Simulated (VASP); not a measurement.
A run of VASP 6.6.1 is set up as follows.

Contents of INCAR:

```
SYSTEM = Ga3BAs4
PREC = Accurate
ENCUT = 560
EDIFF = 1E-6
ISMEAR = -1
SIGMA = 0.05
LREAL = Auto
LASPH = .True.
NELM = 120
ALGO = Normal
ISIF = 2
LWAVE = .False.
LCHARG = .False.
GGA = PS
ISYM = -1
NBANDS = 286
GGA_COMPAT = .False.
```

File KPOINTS:

```
explicit points
1
Reciprocal
  0.25000000   0.25000000   0.25000000 1
```

POSCAR

```
Ga3BAs4
1.0
   10.8678616554      0.0000000000      0.0000000000
    0.0000000000     10.8678616554      0.0000000000
    0.0000000000      0.0000000000     10.8678616554
Ga B As
24 8 32
Direct
    0.0066690000      0.9917980000      0.0093090000
    0.0072490000      0.9886990000      0.4953320000
    0.9970460000      0.5068080000      0.9979370000
    0.4946210000      0.9981480000      0.0064890000
    0.4932840000      0.9998400000      0.4947650000
    0.5045430000      0.5034560000      0.9984750000
    0.5012680000      0.5016770000      0.5017530000
    0.2567050000      0.2573200000      0.9980660000
    0.2526480000      0.2617030000      0.5032000000
    0.7470750000      0.2600810000      0.0028890000
    0.7513180000      0.2612300000      0.4959630000
    0.7578780000      0.7408710000      0.0047160000
    0.7599430000      0.7407300000      0.4968490000
    0.2523130000      0.9918160000      0.2502780000
    0.2508640000      0.9873330000      0.7476940000
    0.2486510000      0.5039240000      0.2537310000
    0.7501440000      0.9988940000      0.2504090000
    0.7475170000      0.0057420000      0.7533270000
    0.9970490000      0.2590720000      0.2562220000
    0.0016660000      0.2612540000      0.7462690000
    0.0048480000      0.7415550000      0.7465700000
    0.4993290000      0.2620570000      0.7524020000
    0.4933620000      0.7446760000      0.2493850000
    0.4903930000      0.7422750000      0.7510140000
    0.9996810000      0.5081050000      0.4978980000
    0.2396930000      0.7417650000      0.9992140000
    0.2398740000      0.7349200000      0.4964800000
    0.2424490000      0.5095470000      0.7452910000
    0.7521330000      0.4979460000      0.2522490000
    0.7555580000      0.5019980000      0.7395470000
    0.0079770000      0.7374200000      0.2512770000
    0.5054710000      0.2558180000      0.2480270000
    0.1264180000      0.1324930000      0.1286230000
    0.1270150000      0.1221920000      0.6227150000
    0.1246440000      0.6424400000      0.1236070000
    0.1309610000      0.6152920000      0.6110510000
    0.6119320000      0.1382530000      0.1359410000
    0.6199820000      0.1313160000      0.6219330000
    0.6398360000      0.6133390000      0.1435780000
    0.6390220000      0.6137390000      0.6362080000
    0.3912650000      0.3674810000      0.1382250000
    0.3625600000      0.3968020000      0.6429690000
    0.3588750000      0.8526180000      0.1064080000
    0.3557740000      0.8536050000      0.6026630000
    0.8644250000      0.3912030000      0.1384550000
    0.8777400000      0.4046980000      0.6193090000
    0.8921960000      0.8565000000      0.1446490000
    0.8761420000      0.8757850000      0.6280620000
    0.3883550000      0.1458570000      0.3618970000
    0.3765570000      0.1229660000      0.8710050000
    0.3635160000      0.6351810000      0.3908020000
    0.3446180000      0.6220200000      0.8782150000
    0.8779460000      0.1227460000      0.3781530000
    0.8800340000      0.1276630000      0.8823810000
    0.8903920000      0.6119120000      0.3641070000
    0.8623150000      0.6106970000      0.8560880000
    0.1107210000      0.3914270000      0.3913600000
    0.1383930000      0.3944310000      0.8637550000
    0.1254360000      0.8415200000      0.3748360000
    0.1352740000      0.8570930000      0.8876110000
    0.6245090000      0.3784470000      0.3526050000
    0.6433310000      0.3936430000      0.8566950000
    0.6239500000      0.8697260000      0.3750380000
    0.6242320000      0.8720020000      0.8809540000
```

Potentials or basis: VASP PAW PBE potentials, release 64 (Ga_d, B, As).

The run is started by

```sh
$ cat potpaw_PBE.64/Ga_d/POTCAR potpaw_PBE.64/B/POTCAR potpaw_PBE.64/As/POTCAR > POTCAR
$ mpirun -np 1 vasp_std > vasp.out
```

(1) Estimate the pressure.

(2) What does it give for the band gap on the k mesh?

(3) Predict the largest force.

Answers

(1) 0.2 GPa.

(2) 1.25 eV.

(3) 0.065 eV/Å.

Caveat: the PAW data sets were made with another functional, which shifts forces and pressure a little; a shifted mesh leaves out Γ, where band edges can lie.

The PBEsol single point behind this (64 atoms in its input) needed 20 min (wall time) on one MPI rank of Intel Xeon Platinum 8488C (Sapphire Rapids). The host was shared, so the time is rough.
